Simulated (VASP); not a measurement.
# TiCo (Pm-3m) in VASP: single point with PBEsol

Aim: the single point of TiCo with PBEsol.

Program: VASP 6.6.1. These are calculated values, not measurements. Logs are shortened: lines on timing, memory, paths and dates and some standing lists are left out, and cuts for length are marked.

### 1 The cell of the first run

The structure is cubic, space group Pm-3m (No. 221). Conventional cell: a = 2.938 Å, b = 2.938 Å, c = 2.938 Å, α = 90.00°, β = 90.00°, γ = 90.00°. Ti (site symmetry m-3m) has 8 Co at 2.54 Å and 6 Ti at 2.94 Å within 3.4 Å. Within 3.4 Å of Co (site symmetry m-3m) lie 8 Ti at 2.54 Å and 6 Co at 2.94 Å.

### 2 Single point, PBEsol, collinear spin, ferromagnetic start

The input, INCAR:

```
SYSTEM = TiCo
  PREC = Accurate
  ENCUT = 600
  EDIFF = 1E-6
  ISMEAR = 0
  SIGMA = 0.1
  LREAL = .False.
  LASPH = .True.
  NELM = 200
  ALGO = Normal
  ISIF = 2
  LWAVE = .False.
  LCHARG = .False.
  ISPIN = 2
  MAGMOM = 0 0.75
  LORBIT = 11
  LMAXMIX = 4
  GGA = PS
  NBANDS = 22
  GGA_COMPAT = .False.
```

The input, KPOINTS:

```
regular mesh
0
Gamma
  6 6 6
  0 0 0
```

The input, POSCAR:

```
TiCo
1.0
    2.9383479973      0.0000000000      0.0000000000
    0.0000000000      2.9383479973      0.0000000000
    0.0000000000      0.0000000000      2.9383479973
Ti Co
1 1
Direct
    0.0000000000      0.0000000000      0.0000000000
    0.5000000000      0.5000000000      0.5000000000
```

Potentials or basis: VASP PAW PBE potentials, release 64 (Ti_sv, Co).

Run with:

```console
$ cat potpaw_PBE.64/Ti_sv/POTCAR potpaw_PBE.64/Co/POTCAR > POTCAR
$ mpirun -np 1 vasp_std > vasp.out
```

OUTCAR:

```text
SYSTEM = TiCo
   PREC = Accurate
   ENCUT = 600
   EDIFF = 1E-6
   ISMEAR = 0
   LREAL = .False.
   LASPH = .True.
   NELM = 200
   ISIF = 2
   ISPIN = 2
   LORBIT = 11
   GGA = PS

 ion  position               nearest neighbor table
   1  0.000  0.000  0.000-   2 2.54   2 2.54   2 2.54   2 2.54   2 2.54   2 2.54   2 2.54   2 2.54

   2  0.500  0.500  0.500-   1 2.54   1 2.54   1 2.54   1 2.54   1 2.54   1 2.54   1 2.54   1 2.54

  LATTYP: Found a simple cubic cell.
 ALAT       =     2.9383479973

  Lattice vectors:

 A1 = (   2.9383479973,   0.0000000000,   0.0000000000)
 A2 = (   0.0000000000,   2.9383479973,   0.0000000000)
 A3 = (   0.0000000000,   0.0000000000,   2.9383479973)

Analysis of symmetry for initial positions (statically):
=====================================================================
 Subroutine PRICEL returns:
 Original cell was already a primitive cell.

 Routine SETGRP: Setting up the symmetry group for a
 simple cubic supercell.

 Subroutine GETGRP returns: Found 48 space group operations
 (whereof 48 operations were pure point group operations)
 out of a pool of 48 trial point group operations.

The static configuration has the point symmetry O_h .

Analysis of symmetry for dynamics (positions and initial velocities):
=====================================================================
 Subroutine PRICEL returns:
 Original cell was already a primitive cell.

 Routine SETGRP: Setting up the symmetry group for a
 simple cubic supercell.

 Subroutine GETGRP returns: Found 48 space group operations
 (whereof 48 operations were pure point group operations)
 out of a pool of 48 trial point group operations.

The dynamic configuration has the point symmetry O_h .

Analysis of structural, dynamic, and magnetic symmetry:
=====================================================================
 Subroutine PRICEL returns:
 Original cell was already a primitive cell.

 Routine SETGRP: Setting up the symmetry group for a
 simple cubic supercell.

 Subroutine GETGRP returns: Found 48 space group operations
 (whereof 48 operations were pure point group operations)
 out of a pool of 48 trial point group operations.

The overall configuration has the point symmetry O_h .

 Subroutine INISYM returns: Found 48 space group operations
 (whereof 48 operations are pure point group operations),
 and found     1 'primitive' translations

----------------------------------------------------------------------------------------

                                     Primitive cell

  volume of cell :      25.3694

  direct lattice vectors                    reciprocal lattice vectors
     2.938347997  0.000000000  0.000000000     0.340327286  0.000000000  0.000000000
     0.000000000  2.938347997  0.000000000     0.000000000  0.340327286  0.000000000
     0.000000000  0.000000000  2.938347997     0.000000000  0.000000000  0.340327286

  length of vectors
     2.938347997  2.938347997  2.938347997     0.340327286  0.340327286  0.340327286

  position of ions in fractional coordinates (direct lattice)
     0.000000000  0.000000000  0.000000000
     0.500000000  0.500000000  0.500000000

  ion indices of the primitive-cell ions
   primitive index   ion index
                 1           1
                 2           2

----------------------------------------------------------------------------------------

 KPOINTS: regular mesh

Automatic generation of k-mesh.
 Grid dimensions read from file:
 generate k-points for:    6    6    6

 Generating k-lattice:

  Cartesian coordinates                     Fractional coordinates (reciprocal lattice)
     0.056721214  0.000000000  0.000000000     0.166666667  0.000000000  0.000000000
     0.000000000  0.056721214  0.000000000     0.000000000  0.166666667  0.000000000
     0.000000000  0.000000000  0.056721214     0.000000000  0.000000000  0.166666667

  Length of vectors
     0.056721214  0.056721214  0.056721214

  Shift w.r.t. Gamma in fractional coordinates (k-lattice)
     0.000000000  0.000000000  0.000000000

 Subroutine IBZKPT returns following result:
 ===========================================

 Found     20 irreducible k-points:

 Following reciprocal coordinates:
            Coordinates               Weight
  0.000000  0.000000  0.000000      1.000000
  0.166667  0.000000  0.000000      6.000000
  0.333333  0.000000  0.000000      6.000000
  0.500000  0.000000  0.000000      3.000000
  0.166667  0.166667  0.000000     12.000000
  0.333333  0.166667  0.000000     24.000000
[... 12 lines left out ...]
  0.500000  0.500000  0.333333      6.000000
  0.500000  0.500000  0.500000      1.000000
   k-points           NKPTS =     20   k-points in BZ     NKDIM =     20   number of bands    NBANDS=     22
   number of dos      NEDOS =    301   number of ions     NIONS =      2
   total plane-waves  NPLWV =  13824
   dimension x,y,z NGX =    24 NGY =   24 NGZ =   24
   dimension x,y,z NGXF=    48 NGYF=   48 NGZF=   48
   ions per type =               1   1
   NGX,Y,Z   is equivalent  to a cutoff of  13.58, 13.58, 13.58 a.u.
   NGXF,Y,Z  is equivalent  to a cutoff of  27.16, 27.16, 27.16 a.u.
 SYSTEM =  TiCo
   PREC   = accura    normal or accurate (medium, high low for compatibility)
   ISTART =      0    job   : 0-new  1-cont  2-samecut
   ICHARG =      2    charge: 1-file 2-atom 10-const
   ISPIN  =      2    spin polarized calculation?
   LNONCOLLINEAR =      F non collinear calculations
   LSORBIT =      F    spin-orbit coupling
   LASPH  =      T    aspherical Exc in radial PAW
   ENCUT  =  600.0 eV  44.10 Ry    6.64 a.u.   5.87  5.87  5.87*2*pi/ulx,y,z
   NELM   =    200;   NELMIN=  2; NELMDL= -5     # of ELM steps
   EDIFF  = 0.1E-05   stopping-criterion for ELM
   LREAL  =      F    real-space projection
   EDIFFG = 0.1E-04   stopping-criterion for IOM
   NSW    =      0    number of steps for IOM
   IBRION =     -1    ionic relax: 0-MD 1-quasi-New 2-CG
   NFREE  =      0    steps in history (QN), initial steepest desc. (CG)
   ISIF   =      2    stress and relaxation
   ISYM   =      2    0-nonsym 1-usesym 2-fastsym
   POTIM  = 0.5000    time-step for ionic-motion
   TEBEG  =    0.0;   TEEND  =   0.0 temperature during run
   PSTRESS=    0.0 pullay stress
   NELECT =      21.0000    total number of electrons
   NUPDOWN=      -1.0000    fix difference up-down
   EMIN   =  10.00;   EMAX   =-10.00  energy-range for DOS
   EFERMI =   0.00;   METHOD = LEGACY
   ISMEAR =     0;   SIGMA  =   0.10  broadening in eV -4-tet -1-fermi 0-gaus
   EFERMI_NEDOS =   21; number of points for ismear=-14 and -15
   IALGO  =     38    algorithm
   IMIX   =      4    mixing-type and parameters
     AMIX     =   0.40;   BMIX     =  1.00
     AMIX_MAG =   1.60;   BMIX_MAG =  1.00
  volume/ion in A,a.u.               =      12.68        85.60
  Fermi-wavevector in a.u.,A,eV,Ry     =   1.537133  2.904760 32.147533  2.362777
  Thomas-Fermi vector in A             =   2.643684
   LORBIT       =     11    0 simple, 1 ext, 2 COOP (PROOUT), +10 PAW based schemes
   GGA     = PS    functional components
   LHFCALC =     F    Hartree Fock is set to
   AEXX    =    0.0000 exact exchange contribution
   IVDW    =     0    specifies the selected vdW correction
   LEPSILON=     F    determine dielectric tensor
   LRPA    =     F    only Hartree local field effects (RPA)
 spin polarized calculation
 Gauss-broadening in eV      SIGMA  =   0.10
  energy-cutoff  :      600.00
  volume of cell :       25.37
 maximum number of plane-waves:       868
 NGX is ok and might be reduce to    24

 number of electron      21.0000006 magnetization       0.1724991

 Free energy of the ion-electron system (eV)
  ---------------------------------------------------
  ext. energy  EPLUGINS =         0.00000000
  ---------------------------------------------------
  free energy    TOTEN  =       -16.91999062 eV

  energy without entropy =      -16.90943102  energy(sigma->0) =      -16.91471082

 E-fermi :  10.3171     XC(G=0): -12.9977

 val. band max:       10.2710099835   @ k =   0.5000   0.1667   0.0000
 cond. band min:      10.3348663403   @ k =   0.5000   0.5000   0.1667
 fundamental gap:      0.0638563568
 Fermi energy:        10.3170938566

 spin component 1

 k-point     1 :       0.0000    0.0000    0.0000
  band No.  band energies     occupation
      1     -46.5213      1.00000
      2     -22.6939      1.00000
      3     -22.6939      1.00000
      4     -22.6939      1.00000
      5       2.5213      1.00000
      6       6.2943      1.00000
[... 14 lines left out ...]
     21      30.7866      0.00000
     22      31.6938      0.00000
[... 451 lines left out ...]
 k-point    20 :       0.5000    0.5000    0.5000
  band No.  band energies     occupation
      1     -46.4092      1.00000
      2     -22.9611      1.00000
      3     -22.9611      1.00000
      4     -22.9611      1.00000
      5       7.7850      1.00000
      6       7.7850      1.00000
[... 14 lines left out ...]
     21      20.6157      0.00000
     22      24.7884      0.00000
 Fermi energy:        10.3170938566

 spin component 2

 k-point     1 :       0.0000    0.0000    0.0000
  band No.  band energies     occupation
      1     -46.5535      1.00000
      2     -22.7266      1.00000
      3     -22.7266      1.00000
      4     -22.7266      1.00000
      5       2.5111      1.00000
      6       6.4250      1.00000
[... 14 lines left out ...]
     21      30.8035      0.00000
     22      31.6575      0.00000
[... 452 lines left out ...]
  band No.  band energies     occupation
      1     -46.4412      1.00000
      2     -22.9945      1.00000
      3     -22.9945      1.00000
      4     -22.9945      1.00000
      5       7.9108      1.00000
      6       7.9108      1.00000
[... 14 lines left out ...]
     21      20.6183      0.00000
     22      24.7485      0.00000

------------------------ aborting loop because EDIFF is reached ----------------------------------------

  FORCE on cell =-STRESS in cart. coord.  units (eV):
  Direction    XX          YY          ZZ          XY          YZ          ZX
  --------------------------------------------------------------------------------------
  -------------------------------------------------------------------------------------
  Total       -0.1898691     -0.1898691     -0.1898691     -0.0000000     -0.0000000      0.0000000
  in kB      -11.9909936    -11.9909936    -11.9909936     -0.0000000     -0.0000000      0.0000000
  external PRESSURE =     -11.9909936 kB  Pullay stress =       0.0000000 kB

 VOLUME and BASIS-vectors are now :
 -----------------------------------------------------------------------------
  energy-cutoff  :      600.00
  volume of cell :       25.37
      direct lattice vectors                 reciprocal lattice vectors
     2.938347997  0.000000000  0.000000000     0.340327286  0.000000000  0.000000000
     0.000000000  2.938347997  0.000000000     0.000000000  0.340327286  0.000000000
     0.000000000  0.000000000  2.938347997     0.000000000  0.000000000  0.340327286

 POSITION                                       TOTAL-FORCE (eV/Angst)
 -----------------------------------------------------------------------------------
      0.00000      0.00000      0.00000         0.000000      0.000000      0.000000
      1.46917      1.46917      1.46917         0.000000      0.000000      0.000000
 -----------------------------------------------------------------------------------
    total drift:                                0.000000      0.000000     -0.000000

  FREE ENERGIE OF THE ION-ELECTRON SYSTEM (eV)
  ---------------------------------------------------
  free  energy   TOTEN  =       -16.9199906220 eV

  energy  without entropy=      -16.9094310199  energy(sigma->0) =      -16.91471082

 total charge

# of ion       s       p       d       tot
------------------------------------------
    1        2.260   6.202   1.886  10.348
    2        0.542   0.479   7.366   8.387
--------------------------------------------------
tot          2.802   6.681   9.251  18.735

 magnetization (x)

# of ion       s       p       d       tot
------------------------------------------
    1       -0.002  -0.004  -0.034  -0.040
    2        0.010  -0.005   0.225   0.230
--------------------------------------------------
tot          0.008  -0.009   0.191   0.190
```

It took 25 s on 1 thread of Intel Xeon 8481C, shared host; peak memory 0.16 GiB.

What came out:

```
Free energy                                           : -16.9200 eV
Pressure                                              : -1.2 GPa
Net moment                                            : 0.17 μB per cell
Site moments                                          : Ti -0.04; Co +0.23 μB
Valence electrons inside the program's atomic spheres : Ti 10.35; Co 8.39
```

Levels at points of the mesh, in eV from the Fermi level:
Spin up:
| k point | band 7 | band 8 | band 9 | band 10 | band 11 | band 12 | band 13 | band 14 |
| --- | --- | --- | --- | --- | --- | --- | --- | --- |
| (0.00, 0.00, 0.00) | -4.02 | -1.55 | -1.55 | -1.55 | 0.80 | 0.80 | 2.94 | 2.94 |
| (0.50, 0.00, 0.00) | -2.60 | -1.63 | -1.63 | -1.11 | -0.80 | 0.07 | 0.72 | 0.72 |
| (0.50, 0.50, 0.00) | -2.54 | -2.54 | -0.75 | -0.22 | 0.80 | 0.80 | 1.33 | 2.77 |
| (0.50, 0.50, 0.50) | -2.53 | -2.17 | -2.17 | -2.17 | -0.71 | -0.71 | 3.39 | 3.39 |
Spin down:
| k point | band 8 | band 9 | band 10 | band 11 | band 12 | band 13 |
| --- | --- | --- | --- | --- | --- | --- |
| (0.00, 0.00, 0.00) | -1.41 | -1.41 | -1.41 | 0.92 | 0.92 | 2.94 |
| (0.50, 0.00, 0.00) | -1.47 | -1.47 | -0.94 | -0.86 | 0.34 | 0.70 |
| (0.50, 0.50, 0.00) | -2.44 | -0.41 | 0.02 | 0.78 | 0.78 | 1.35 |
| (0.50, 0.50, 0.50) | -2.19 | -2.19 | -2.19 | -0.37 | -0.37 | 3.34 |

Caveat: the PAW data sets were made with another functional, which shifts forces and pressure a little.
